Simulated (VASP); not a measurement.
# Mg3TiN3 (R3m) in VASP: notebook

Runs on Mg3TiN3. Level: PBE. Tasks: single point.

Everything below comes from runs of VASP 6.6.1. Logs are shortened: lines on timing, memory, paths and dates and some standing lists are left out, and cuts for length are marked.

**1. The cell of the first run**

The structure is trigonal, space group R3m (No. 160). The conventional cell has a = 6.117 Å, b = 6.117 Å, c = 7.509 Å, α = 90.00°, β = 90.00°, γ = 120.00°. Within 2.8 Å of Mg (site symmetry m) lie 4 N at 2.14 to 2.19 Å. Ti (site symmetry 3m) has 6 N at 2.00 to 2.34 Å within 2.6 Å. N (site symmetry m) has 2 Ti at 2.00 to 2.34 Å and 4 Mg at 2.14 to 2.19 Å within 2.6 Å.

**2. Single point, PBE**

Input file INCAR:

```
SYSTEM = Mg3TiN3
  PREC = Accurate
  ENCUT = 600
  EDIFF = 1E-6
  ISMEAR = 0
  SIGMA = 0.1
  LREAL = .FALSE.
  LASPH = .TRUE.
  NELM = 120
  ALGO = Normal
  ISIF = 2
  LWAVE = .FALSE.
  LCHARG = .FALSE.
  GGA = PE
  NBANDS = 26
  GGA_COMPAT = .FALSE.
```

Input file KPOINTS:

```
regular mesh
0
G
  6 6 6
  0 0 0
```

Input file POSCAR:

```
Mg3TiN3
1.0
    3.0584571295      1.7658010470      2.5031091055
   -3.0584571295      1.7658010470      2.5031091055
    0.0000000000     -3.5316020940      2.5031091055
Mg Ti N
3 1 3
Direct
    0.5015254679      0.9968584204      0.5015254679
    0.9968584204      0.5015254679      0.5015254679
    0.5015254679      0.5015254679      0.9968584204
    0.0234833994      0.0234833994      0.0234833994
    0.9963984913      0.4838850727      0.9963984913
    0.4838850727      0.9963984913      0.9963984913
    0.9963984913      0.9963984913      0.4838850727
```

Potentials or basis: VASP PAW PBE potentials, release 64 (Mg, Ti_sv, N).

On the command line:

```console
$ cat potpaw_PBE.64/Mg/POTCAR potpaw_PBE.64/Ti_sv/POTCAR potpaw_PBE.64/N/POTCAR > POTCAR
$ mpirun -np 1 vasp_std > vasp.out
```

OUTCAR:

```text
SYSTEM = Mg3TiN3
   PREC = Accurate
   ENCUT = 600
   EDIFF = 1E-6
   ISMEAR = 0
   LREAL = .FALSE.
   LASPH = .TRUE.
   NELM = 120
   ISIF = 2
   GGA = PE

 ion  position               nearest neighbor table
   1  0.502  0.997  0.502-   6 2.14   7 2.14   6 2.19   7 2.19   4 2.93   3 3.03   2 3.03   2 3.06
                             2 3.06   3 3.06   3 3.06   4 3.06   4 3.06   3 3.09   2 3.09   4 3.20
   2  0.997  0.502  0.502-   5 2.14   7 2.14   5 2.19   7 2.19   4 2.93   3 3.03   1 3.03   1 3.06
                             1 3.06   3 3.06   3 3.06   4 3.06   4 3.06   3 3.09   1 3.09   4 3.20
   3  0.502  0.502  0.997-   5 2.14   6 2.14   6 2.19   5 2.19   4 2.93   2 3.03   1 3.03   2 3.06
                             1 3.06   2 3.06   1 3.06   4 3.06   4 3.06   1 3.09   2 3.09   4 3.20
   4  0.023  0.023  0.023-   7 2.00   6 2.00   5 2.00   7 2.34   5 2.34   6 2.34   3 2.93   2 2.93
                             1 2.93   1 3.06   2 3.06   2 3.06   1 3.06   3 3.06   3 3.06   3 3.20
   5  0.996  0.484  0.996-   4 2.00   2 2.14   3 2.14   2 2.19   3 2.19   4 2.34
   6  0.484  0.996  0.996-   4 2.00   1 2.14   3 2.14   1 2.19   3 2.19   4 2.34
   7  0.996  0.996  0.484-   4 2.00   2 2.14   1 2.14   2 2.19   1 2.19   4 2.34

  LATTYP: Found a trigonal (rhomboedric) cell.
 ALAT       =     4.3287144217
 COS(alpha) =     0.0015716129

  Lattice vectors:

 A1 = (   3.0584571295,   1.7658010470,   2.5031091055)
 A2 = (  -3.0584571295,   1.7658010470,   2.5031091055)
 A3 = (   0.0000000000,  -3.5316020940,   2.5031091055)

Analysis of symmetry for initial positions (statically):
=====================================================================
 Subroutine PRICEL returns:
 Original cell was already a primitive cell.

 Routine SETGRP: Setting up the symmetry group for a
 trigonal (rhombohedral) supercell.

 Subroutine GETGRP returns: Found  6 space group operations
 (whereof  6 operations were pure point group operations)
 out of a pool of 12 trial point group operations.

The static configuration has the point symmetry C_3v.

Analysis of symmetry for dynamics (positions and initial velocities):
=====================================================================
 Subroutine PRICEL returns:
 Original cell was already a primitive cell.

 Routine SETGRP: Setting up the symmetry group for a
 trigonal (rhombohedral) supercell.

 Subroutine GETGRP returns: Found  6 space group operations
 (whereof  6 operations were pure point group operations)
 out of a pool of 12 trial point group operations.

The dynamic configuration has the point symmetry C_3v.

 Subroutine INISYM returns: Found  6 space group operations
 (whereof  6 operations are pure point group operations),
 and found     1 'primitive' translations

----------------------------------------------------------------------------------------

                                     Primitive cell

  volume of cell :      81.1101

  direct lattice vectors                    reciprocal lattice vectors
     3.058457129  1.765801047  2.503109106     0.163481121  0.094385869  0.133167720
    -3.058457129  1.765801047  2.503109106    -0.163481121  0.094385869  0.133167720
     0.000000000 -3.531602094  2.503109106     0.000000000 -0.188771738  0.133167720

  length of vectors
     4.328714422  4.328714422  4.328714422     0.231016040  0.231016040  0.231016040

  position of ions in fractional coordinates (direct lattice)
     0.501525468  0.996858420  0.501525468
     0.996858420  0.501525468  0.501525468
     0.501525468  0.501525468  0.996858420
     0.023483399  0.023483399  0.023483399
     0.996398491  0.483885073  0.996398491
     0.483885073  0.996398491  0.996398491
     0.996398491  0.996398491  0.483885073

  ion indices of the primitive-cell ions
   primitive index   ion index
                 1           1
                 2           2
                 3           3
                 4           4
                 5           5
                 6           6
                 7           7

----------------------------------------------------------------------------------------

 KPOINTS: regular mesh

Automatic generation of k-mesh.
 Grid dimensions read from file:
 generate k-points for:    6    6    6

 Generating k-lattice:

  Cartesian coordinates                     Fractional coordinates (reciprocal lattice)
     0.027246853  0.015730978  0.022194620     0.166666667  0.000000000  0.000000000
    -0.027246853  0.015730978  0.022194620     0.000000000  0.166666667  0.000000000
     0.000000000 -0.031461956  0.022194620     0.000000000  0.000000000  0.166666667

  Length of vectors
     0.038502673  0.038502673  0.038502673

  Shift w.r.t. Gamma in fractional coordinates (k-lattice)
     0.000000000  0.000000000  0.000000000

 Subroutine IBZKPT returns following result:
 ===========================================

 Found     32 irreducible k-points:

 Following reciprocal coordinates:
            Coordinates               Weight
  0.000000  0.000000  0.000000      1.000000
  0.166667  0.000000 -0.000000      6.000000
  0.333333 -0.000000  0.000000      6.000000
  0.500000 -0.000000  0.000000      3.000000
  0.166667  0.166667 -0.000000      6.000000
  0.333333  0.166667 -0.000000     12.000000
[... 16 lines left out ...]
  0.500000  0.500000  0.166667      6.000000
 -0.333333  0.500000  0.166667     12.000000
 [... further k-points ...]
   k-points           NKPTS =     32   k-points in BZ     NKDIM =     32   number of bands    NBANDS=     26
   number of dos      NEDOS =    301   number of ions     NIONS =      7
   total plane-waves  NPLWV =  46656
   dimension x,y,z NGX =    36 NGY =   36 NGZ =   36
   dimension x,y,z NGXF=    72 NGYF=   72 NGZF=   72
   ions per type =               3   1   3
   NGX,Y,Z   is equivalent  to a cutoff of  13.83, 13.83, 13.83 a.u.
   NGXF,Y,Z  is equivalent  to a cutoff of  27.65, 27.65, 27.65 a.u.
 SYSTEM =  Mg3TiN3
   PREC   = accura    normal or accurate (medium, high low for compatibility)
   ISTART =      0    job   : 0-new  1-cont  2-samecut
   ICHARG =      2    charge: 1-file 2-atom 10-const
   ISPIN  =      1    spin polarized calculation?
   LNONCOLLINEAR =      F non collinear calculations
   LSORBIT =      F    spin-orbit coupling
   LASPH  =      T    aspherical Exc in radial PAW
   ENCUT  =  600.0 eV  44.10 Ry    6.64 a.u.   8.65  8.65  8.65*2*pi/ulx,y,z
   NELM   =    120;   NELMIN=  2; NELMDL= -5     # of ELM steps
   EDIFF  = 0.1E-05   stopping-criterion for ELM
   LREAL  =      F    real-space projection
   EDIFFG = 0.1E-04   stopping-criterion for IOM
   NSW    =      0    number of steps for IOM
   IBRION =     -1    ionic relax: 0-MD 1-quasi-New 2-CG
   NFREE  =      0    steps in history (QN), initial steepest desc. (CG)
   ISIF   =      2    stress and relaxation
   ISYM   =      2    0-nonsym 1-usesym 2-fastsym
   POTIM  = 0.5000    time-step for ionic-motion
   TEBEG  =    0.0;   TEEND  =   0.0 temperature during run
   PSTRESS=    0.0 pullay stress
   NELECT =      33.0000    total number of electrons
   NUPDOWN=      -1.0000    fix difference up-down
   EMIN   =  10.00;   EMAX   =-10.00  energy-range for DOS
   EFERMI =   0.00;   METHOD = LEGACY
   ISMEAR =     0;   SIGMA  =   0.10  broadening in eV -4-tet -1-fermi 0-gaus
   EFERMI_NEDOS =   21; number of points for ismear=-14 and -15
   IALGO  =     38    algorithm
   IMIX   =      4    mixing-type and parameters
     AMIX     =   0.40;   BMIX     =  1.00
     AMIX_MAG =   1.60;   BMIX_MAG =  1.00
  volume/ion in A,a.u.               =      11.59        78.19
  Fermi-wavevector in a.u.,A,eV,Ry     =   1.213075  2.292380 20.021675  1.471552
  Thomas-Fermi vector in A             =   2.348539
   LORBIT       =      0    0 simple, 1 ext, 2 COOP (PROOUT), +10 PAW based schemes
   GGA     = PE    functional components
   LHFCALC =     F    Hartree Fock is set to
   AEXX    =    0.0000 exact exchange contribution
   IVDW    =     0    specifies the selected vdW correction
   LEPSILON=     F    determine dielectric tensor
   LRPA    =     F    only Hartree local field effects (RPA)
 non-spin polarized calculation
 Gauss-broadening in eV      SIGMA  =   0.10
  energy-cutoff  :      600.00
  volume of cell :       81.11
 maximum number of plane-waves:      2730
 NGX is ok and might be reduce to    36

 number of electron      32.9999997 magnetization

 Free energy of the ion-electron system (eV)
  ---------------------------------------------------
  ext. energy  EPLUGINS =         0.00000000
  ---------------------------------------------------
  free energy    TOTEN  =       -43.48144966 eV

  energy without entropy =      -43.47346951  energy(sigma->0) =      -43.47745958

 E-fermi :   5.8386     XC(G=0): -10.7975

 val. band max:        5.7879745514   @ k =  -0.3333   0.3333   0.1667
 cond. band min:       5.8542090554   @ k =   0.3333   0.1667   0.1667
 fundamental gap:      0.0662345040
 Fermi energy:         5.8386150342

 k-point     1 :       0.0000    0.0000    0.0000
  band No.  band energies     occupation
      1     -51.8687      2.00000
      2     -28.1259      2.00000
      3     -28.1012      2.00000
      4     -28.1012      2.00000
      5      -9.2763      2.00000
      6      -7.6456      2.00000
[... 18 lines left out ...]
     25      12.6305      0.00000
     26      12.9693      0.00000

 k-point     2 :       0.1667    0.0000   -0.0000
  band No.  band energies     occupation
      1     -51.8686      2.00000
      2     -28.1270      2.00000
      3     -28.1032      2.00000
      4     -28.1010      2.00000
      5      -9.1591      2.00000
      6      -7.6808      2.00000
[... 18 lines left out ...]
     25      11.9501      0.00000
[... 608 lines left out ...]
     25      11.6929      0.00000
     26      13.7456      0.00000

 k-point    24 :      -0.3333    0.5000    0.1667
  band No.  band energies     occupation
      1     -51.8682      2.00000
      2     -28.1342      2.00000
      3     -28.1117      2.00000
      4     -28.1055      2.00000
      5      -8.1833      2.00000
      6      -7.7747      2.00000
[... 18 lines left out ...]
     25      11.2911      0.00000
     26      14.1491      0.00000

 [... further k-points ...]

------------------------ aborting loop because EDIFF is reached ----------------------------------------

  FORCE on cell =-STRESS in cart. coord.  units (eV):
  Direction    XX          YY          ZZ          XY          YZ          ZX
  --------------------------------------------------------------------------------------
  -------------------------------------------------------------------------------------
  Total       -0.2279858     -0.2279858     -0.2313394      0.0000000     -0.0000000      0.0000000
  in kB       -4.5034274     -4.5034274     -4.5696720      0.0000000     -0.0000000      0.0000000
  external PRESSURE =      -4.5255089 kB  Pullay stress =       0.0000000 kB

 VOLUME and BASIS-vectors are now :
 -----------------------------------------------------------------------------
  energy-cutoff  :      600.00
  volume of cell :       81.11
      direct lattice vectors                 reciprocal lattice vectors
     3.058457129  1.765801047  2.503109106     0.163481121  0.094385869  0.133167720
    -3.058457129  1.765801047  2.503109106    -0.163481121  0.094385869  0.133167720
     0.000000000 -3.531602094  2.503109106     0.000000000 -0.188771738  0.133167720

 POSITION                                       TOTAL-FORCE (eV/Angst)
 -----------------------------------------------------------------------------------
     -1.51495      0.87466      5.00599         0.003315     -0.001914     -0.002355
      1.51495      0.87466      5.00599        -0.003315     -0.001914     -0.002355
      0.00000     -1.74932      5.00599         0.000000      0.003828     -0.002355
      0.00000      0.00000      0.17634         0.000000     -0.000000     -0.026324
      1.56750     -0.90500      6.19941        -0.014500      0.008372      0.011130
     -1.56750     -0.90500      6.19941         0.014500      0.008372      0.011130
      0.00000      1.80999      6.19941         0.000000     -0.016743      0.011130
 -----------------------------------------------------------------------------------
    total drift:                               -0.000000     -0.000001      0.000625

  FREE ENERGIE OF THE ION-ELECTRON SYSTEM (eV)
  ---------------------------------------------------
  free  energy   TOTEN  =       -43.4814496576 eV

  energy  without entropy=      -43.4734695082  energy(sigma->0) =      -43.47745958
```

It took 42 s on 1 thread of AMD EPYC 9R45 (Zen 5), shared host; peak memory 0.22 GiB.

What came out:

```yaml
Free_energy: -43.4814 eV
Pressure: -0.5 GPa
Largest_force: 0.026 eV/Å
Band_gap_on_the_k_mesh: zero (an odd number of electrons rules out a gap without spin polarisation)
```

Forces on the atoms (eV/Å):
```
Mg   0.003 -0.002 -0.002
Mg  -0.003 -0.002 -0.002
Mg   0.000  0.004 -0.002
Ti   0.000  0.000 -0.026
N   -0.015  0.008  0.011
N    0.015  0.008  0.011
N    0.000 -0.017  0.011
```

Caveat: an odd number of electrons without spin polarisation forces a metal; a magnetic or distorted state may lie lower.

(Part 1 of 3 ends here.)

The gap in the log of VASP goes by the Fermi energy; the results here count the filled bands.